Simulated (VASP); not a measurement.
# AlFe (CsCl type) (Pm-3m) in VASP: further runs, part 2 of 2

VASP 6.6.1. The steps go on from the part before.

### 4 Single point, HSE06

This run uses another cell than the first one, of 12.29 Å³/atom.

POSCAR reads:

```
AlFe
1.0
    2.9077674890      0.0000000000      0.0000000000
    0.0000000000      2.9077674890      0.0000000000
    0.0000000000      0.0000000000      2.9077674890
Fe Al
1 1
Direct
    0.0000000000      0.0000000000      0.0000000000
    0.5000000000      0.5000000000      0.5000000000
```

INCAR.step1 reads:

```
SYSTEM = AlFe
ALGO = Normal ; EDIFF = 1E-5
ENCUT = 520 ; GGA = PE
ISIF = 2 ; ISMEAR = -1
LASPH = .True. ; LCHARG = .False.
LREAL = .False. ; LWAVE = .True.
NBANDS = 12 ; NELM = 60
PREC = Accurate ; SIGMA = 0.1
```

INCAR.step2 reads:

```
SYSTEM = AlFe
ALGO = Normal ; EDIFF = 1E-6
ENCUT = 520 ; GGA = PE
HFSCREEN = 0.2079 ; ISIF = 2
ISMEAR = -1 ; ISTART = 1
LASPH = .True. ; LCHARG = .False.
LHFCALC = .True. ; LREAL = .False.
LWAVE = .False. ; NBANDS = 12
NELM = 60 ; PREC = Accurate
PRECFOCK = Normal ; SIGMA = 0.1
```

KPOINTS reads:

```
k-points
0
Gamma
  4 4 4
  0 0 0
```

Potentials or basis: VASP PAW PBE potentials, release 64 (Fe, Al).

Run with:

```console
cat potpaw_PBE.64/Fe/POTCAR potpaw_PBE.64/Al/POTCAR > POTCAR
cp INCAR.step1 INCAR
mpirun -np 1 vasp_std > vasp.out
cp INCAR.step2 INCAR
mpirun -np 1 vasp_std > vasp.out
```

OUTCAR:

```text
SYSTEM = AlFe
   EDIFF = 1E-6
   ENCUT = 520
   GGA = PE
   HFSCREEN = 0.2079
   ISIF = 2
   ISMEAR = -1
   ISTART = 1
   LASPH = .True.
   LHFCALC = .True.
   LREAL = .False.
   NELM = 60
   PREC = Accurate
   PRECFOCK = Normal

 ion  position               nearest neighbor table
   1  0.000  0.000  0.000-   2 2.52   2 2.52   2 2.52   2 2.52   2 2.52   2 2.52   2 2.52   2 2.52

   2  0.500  0.500  0.500-   1 2.52   1 2.52   1 2.52   1 2.52   1 2.52   1 2.52   1 2.52   1 2.52

  LATTYP: Found a simple cubic cell.
 ALAT       =     2.9077674890

  Lattice vectors:

 A1 = (   2.9077674890,   0.0000000000,   0.0000000000)
 A2 = (   0.0000000000,   2.9077674890,   0.0000000000)
 A3 = (   0.0000000000,   0.0000000000,   2.9077674890)

Analysis of symmetry for initial positions (statically):
=====================================================================
 Subroutine PRICEL returns:
 Original cell was already a primitive cell.

 Routine SETGRP: Setting up the symmetry group for a
 simple cubic supercell.

 Subroutine GETGRP returns: Found 48 space group operations
 (whereof 48 operations were pure point group operations)
 out of a pool of 48 trial point group operations.

The static configuration has the point symmetry O_h .

Analysis of symmetry for dynamics (positions and initial velocities):
=====================================================================
 Subroutine PRICEL returns:
 Original cell was already a primitive cell.

 Routine SETGRP: Setting up the symmetry group for a
 simple cubic supercell.

 Subroutine GETGRP returns: Found 48 space group operations
 (whereof 48 operations were pure point group operations)
 out of a pool of 48 trial point group operations.

The dynamic configuration has the point symmetry O_h .

 Subroutine INISYM returns: Found 48 space group operations
 (whereof 48 operations are pure point group operations),
 and found     1 'primitive' translations

----------------------------------------------------------------------------------------
[... 114 lines left out ...]
   IVDW    =     0    specifies the selected vdW correction
   LEPSILON=     F    determine dielectric tensor
   LRPA    =     F    only Hartree local field effects (RPA)
 non-spin polarized calculation
  energy-cutoff  :      520.00
  volume of cell :       24.59
 maximum number of plane-waves:       691
 NGX is ok and might be reduce to    24
  NGX = 18; NGY = 18; NGZ = 18

 number of electron      10.9999995 magnetization

 Free energy of the ion-electron system (eV)
  ---------------------------------------------------
  ext. energy  EPLUGINS =         0.00000000
  ---------------------------------------------------
  free energy    TOTEN  =       -15.02400248 eV

  energy without entropy =      -14.98464631  energy(sigma->0) =      -15.00432440

 E-fermi :   6.9233     XC(G=0):  -9.7887

 val. band max:        6.8638120890   @ k =   0.2500   0.0000   0.0000
 cond. band min:       6.9543190503   @ k =   0.5000   0.0000   0.0000
 fundamental gap:      0.0905069612
 Fermi energy:         6.9233033826

 k-point     1 :       0.0000    0.0000    0.0000
  band No.  band energies     occupation
      1      -4.0647      2.00000
      2       4.9681      2.00000
      3       4.9681      2.00000
      4       6.7758      1.62756
      5       6.7758      1.62752
      6       6.7758      1.62750
      7      14.3827      0.00000
      8      14.3827      0.00000
      9      14.3827      0.00000
     10      17.9141      0.00000
     11      17.9141      0.00000
     12      23.8143      0.00000
[... 121 lines left out ...]
 k-point    10 :       0.5000    0.5000    0.5000
  band No.  band energies     occupation
      1       3.1761      2.00000
      2       3.1761      2.00000
      3       3.1761      2.00000
      4       9.0433      0.00000
      5       9.0433      0.00000
      6      10.9204      0.00000
      7      10.9204      0.00000
      8      10.9204      0.00000
      9      11.9736      0.00000
     10      14.0729      0.00000
     11      14.0729      0.00000
     12      14.0729      0.00000

------------------------ aborting loop because EDIFF is reached ----------------------------------------

  FORCE on cell =-STRESS in cart. coord.  units (eV):
  Direction    XX          YY          ZZ          XY          YZ          ZX
  --------------------------------------------------------------------------------------
  -------------------------------------------------------------------------------------
  Total       -2.4475521     -2.4475521     -2.4475521      0.0000000      0.0000000     -0.0000000
  in kB     -159.5010345   -159.5010345   -159.5010345      0.0000000      0.0000000     -0.0000000
  external PRESSURE =    -159.5010345 kB  Pullay stress =       0.0000000 kB

 VOLUME and BASIS-vectors are now :
 -----------------------------------------------------------------------------
  energy-cutoff  :      520.00
  volume of cell :       24.59
      direct lattice vectors                 reciprocal lattice vectors
     2.907767489  0.000000000  0.000000000     0.343906452  0.000000000  0.000000000
     0.000000000  2.907767489  0.000000000     0.000000000  0.343906452  0.000000000
     0.000000000  0.000000000  2.907767489     0.000000000  0.000000000  0.343906452

 POSITION                                       TOTAL-FORCE (eV/Angst)
 -----------------------------------------------------------------------------------
      0.00000      0.00000      0.00000         0.000000      0.000000      0.000000
      1.45388      1.45388      1.45388         0.000000      0.000000      0.000000
 -----------------------------------------------------------------------------------
    total drift:                               -0.000001     -0.000001     -0.000001

  FREE ENERGIE OF THE ION-ELECTRON SYSTEM (eV)
  ---------------------------------------------------
  free  energy   TOTEN  =       -15.0240024830 eV

  energy  without entropy=      -14.9846463145  energy(sigma->0) =      -15.00432440
```

OUTCAR.step1:

```text
SYSTEM = AlFe
   EDIFF = 1E-5
   ENCUT = 520
   GGA = PE
   ISIF = 2
   ISMEAR = -1
   LASPH = .True.
[... 355 lines left out ...]
      0.00000      0.00000      0.00000         0.000000      0.000000      0.000000
      1.45388      1.45388      1.45388         0.000000      0.000000      0.000000
 -----------------------------------------------------------------------------------
    total drift:                               -0.000000      0.000000      0.000000

  FREE ENERGIE OF THE ION-ELECTRON SYSTEM (eV)
  ---------------------------------------------------
  free  energy   TOTEN  =       -12.7314055179 eV

  energy  without entropy=      -12.6692747408  energy(sigma->0) =      -12.70034013
```

OSZICAR.step1:

```text
N       E                     dE             d eps       ncg     rms          rms(c)
DAV:   1     0.332833551982E+02    0.33283E+02   -0.47376E+03   240   0.898E+02
DAV:   2    -0.131433745346E+02   -0.46427E+02   -0.42707E+02   244   0.159E+02
DAV:   3    -0.145988694139E+02   -0.14555E+01   -0.14288E+01   312   0.350E+01
DAV:   4    -0.146191421015E+02   -0.20273E-01   -0.20264E-01   272   0.355E+00
DAV:   5    -0.146196729863E+02   -0.53088E-03   -0.53088E-03   300   0.645E-01    0.134E+01
DAV:   6    -0.168290148769E+02   -0.22093E+01   -0.52302E+01   272   0.997E+01    0.186E+01
DAV:   7    -0.127608704948E+02    0.40681E+01   -0.31998E+01   268   0.643E+01    0.236E+00
DAV:   8    -0.127438550660E+02    0.17015E-01   -0.15111E-01   280   0.321E+00    0.150E+00
DAV:   9    -0.127318500412E+02    0.12005E-01   -0.38493E-02   280   0.258E+00    0.344E-01
DAV:  10    -0.127314233477E+02    0.42669E-03   -0.16629E-03   332   0.490E-01    0.150E-01
DAV:  11    -0.127314087098E+02    0.14638E-04   -0.25582E-05   224   0.463E-02    0.175E-02
DAV:  12    -0.127314055179E+02    0.31919E-05   -0.14953E-05   144   0.442E-02
   1 F= -.12731406E+02 E0= -.12700340E+02  d E =-.621308E-01
```

Wall time 3.7 min (1 thread of AMD EPYC 7R43 (Zen 3), shared host); peak memory 0.21 GiB.

Results:

* Free energy: -15.0240 eV
* Pressure: -16.0 GPa
* Band gap on the k mesh: zero (an odd number of electrons rules out a gap without spin polarisation)

Levels at points of the mesh, in eV from the Fermi level:
```
           k point  band 2  band 3  band 4  band 5  band 6  band 7  band 8  band 9  band 10  band 11
(0.00, 0.00, 0.00)   -1.96   -1.96   -0.15   -0.15   -0.15    7.46    7.46    7.46    10.99    10.99
(0.50, 0.00, 0.00)   -6.11   -1.22   -1.22   -1.22    0.03    2.63    9.95   12.51    12.51    13.28
(0.50, 0.50, 0.00)   -2.05   -1.86   -1.86   -0.91   -0.91    2.15    4.89    5.09    14.01    17.42
(0.50, 0.50, 0.50)   -3.75   -3.75    2.12    2.12    4.00    4.00    4.00    5.05     7.15     7.15
```

Caveat: the k points lie up to 0.54 Å⁻¹ apart, too coarse for converged energies and pressures of a metal; the PAW data sets were made with another functional, which shifts forces and pressure a little; the run has no spin polarisation.

The gap in the log of VASP goes by the Fermi energy; the results here count the filled bands.